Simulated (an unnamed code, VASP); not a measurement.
Two plane-wave programs on Sn

Contents of POSCAR:

```
Sn
1.0
   -1.7430796737      1.7430796737      2.0462239647
    1.7430796737     -1.7430796737      2.0462239647
    1.7430796737      1.7430796737     -2.0462239647
Sn
1
Direct
    0.0000000000      0.0000000000      0.0000000000
```

File INCAR.step1:

```
  PREC = Accurate
  ENCUT = 520
  ISMEAR = 0
  SIGMA = 0.15
  LREAL = False
  LASPH = True
  NELM = 80
  NBANDS = 13
  GGA = PE
  ALGO = Normal
  EDIFF = 1E-4
  LWAVE = True
  LCHARG = False
```

Contents of INCAR.step2:

```
  PREC = Accurate
  ENCUT = 520
  EDIFF = 1E-6
  ISMEAR = 0
  SIGMA = 0.15
  LREAL = False
  LASPH = True
  NELM = 80
  ALGO = Normal
  ISIF = 2
  LWAVE = False
  LCHARG = True
  METAGGA = R2SCAN
  LMIXTAU = True
  LELF = True
  LVHAR = True
  NBANDS = 13
  ISTART = 1
```

The input KPOINTS:

```
regular mesh
0
Gamma
  18 18 18
```

Input for the unnamed code:

```yaml
crystal:
  lattice:
    - [-1.7430796737, 1.7430796737, 2.0462239647]
    - [1.7430796737, -1.7430796737, 2.0462239647]
    - [1.7430796737, 1.7430796737, -2.0462239647]
  atoms:
    - { symbol: Sn, position: [0.0, 0.0, 0.0] }
basis:
  ecutwfc: 500
kpoints:
  mp_grid: { grid: [18, 18, 18] }
hamiltonian:
  xc: r2scan
scf:
  occupations: { method: gaussian, width: 0.15 }
output:
  forces: true
  stress: true
  eigenvalues: true
```

Change from the starting cell: strain -0.080 along x and y, +0.080 along z, atoms carried along.

Alike in both runs: task single point; functional r2SCAN; k mesh 18 × 18 × 18; occupations gaussian, width 0.15 eV; no spin polarisation.

```csv
,VASP,unnamed code
version,VASP 6.6.1,unnamed code
potentials or method,"VASP PAW PBE potentials, release 64 (Sn_d)","scalar-relativistic, plane waves, PAW"
plane-wave cutoff (eV),520,500
valence electrons in the cell,14,14
```

```tsv
	VASP	unnamed code	unnamed code less VASP
gap on the k mesh at the Fermi level (eV)	none	none	-
pressure (GPa)	5.5	5.5	-0.05
traceless stress, the component that is largest in VASP (GPa)	-0.79	-0.78	+0.010
```

VASP's potentials were made for PBE, not for r2SCAN. A gap of «none» marks a metal or a gap that the smearing closes.

Run times:

|  | unnamed code | VASP |
| --- | --- | --- |
| wall time | 29 s | not given |
| run on | 1 thread | 1 core |
| processor | Intel Xeon at 2.5 GHz (Skylake/Cascade Lake) | Intel Xeon Platinum 8488C (Sapphire Rapids) |
| launch command | `dft run input.yaml --threads 1 --pin off --max-ram 2560MiB --backend cpu --events-out ev --progress --plain --runs-dir out` | `mpirun -np 1 vasp_std > vasp.out` |

Each time is that of a single run on a host shared with other jobs, which can slow it. A time includes anything else that the run computed. The unnamed code was a development build.
